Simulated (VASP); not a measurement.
Wanted: the native input for a VASP 6.6.1 run.

```
Task                   : single point
Functional             : PBE
Potentials or basis    : VASP PAW PBE potentials, release 64 (K_sv)
Cutoff                 : 400 eV
k mesh                 : 4 × 4 × 4
Occupations            : gaussian, width 0.1 eV
Spin                   : no spin polarisation
Dipole correction      : no
Further INCAR settings : ALGO = Normal; EDIFF = 1e-06; NBANDS = 16
```

The structure of K lies in POSCAR:

```
K
1.0
    0.0000000000      5.8210290000      5.8210290000
    5.8210290000      0.0000000000      5.8210290000
    5.8210290000      5.8210290000      0.0000000000
K
2
Direct
    0.7500000000      0.7500000000      0.7500000000
    0.2500000000      0.2500000000      0.2500000000
```

One way to write it, as run:

INCAR

```
SYSTEM = K
ALGO     = Normal         ! electronic algorithm
EDIFF    = 1E-6           ! SCF threshold, eV
ENCUT    = 400            ! plane-wave cutoff, eV
GGA      = PE             ! functional
GGA_COMPAT= .FALSE.      
ISIF     = 2              ! what is computed and relaxed
ISMEAR   = 0              ! smearing method
LASPH    = .TRUE.         ! aspherical terms in the spheres
LCHARG   = .FALSE.        ! write CHGCAR
LREAL    = .FALSE.        ! projectors in reciprocal space
LWAVE    = .FALSE.        ! write WAVECAR
NBANDS   = 16             ! bands
NELM     = 120            ! most SCF steps
PREC     = Accurate       ! precision mode
SIGMA    = 0.1            ! smearing width, eV
```

KPOINTS

```
k-points
0
G
  4 4 4
  0 0 0
```

Potentials or basis: VASP PAW PBE potentials, release 64 (K_sv).

Command:

```console
$ cat potpaw_PBE.64/K_sv/POTCAR > POTCAR
$ mpirun -np 1 vasp_std > vasp.out
```

It gave:

```
Pressure               : -0.5 GPa
Band gap on the k mesh : zero (bands 9 and 10 overlap by 0.34 eV)
```

Wall time 46 s on 1 thread of Intel(R) Xeon(R) Platinum 8375C CPU @ 2.90GHz (Ice Lake), with other jobs on the host, peak memory 0.35 GiB.
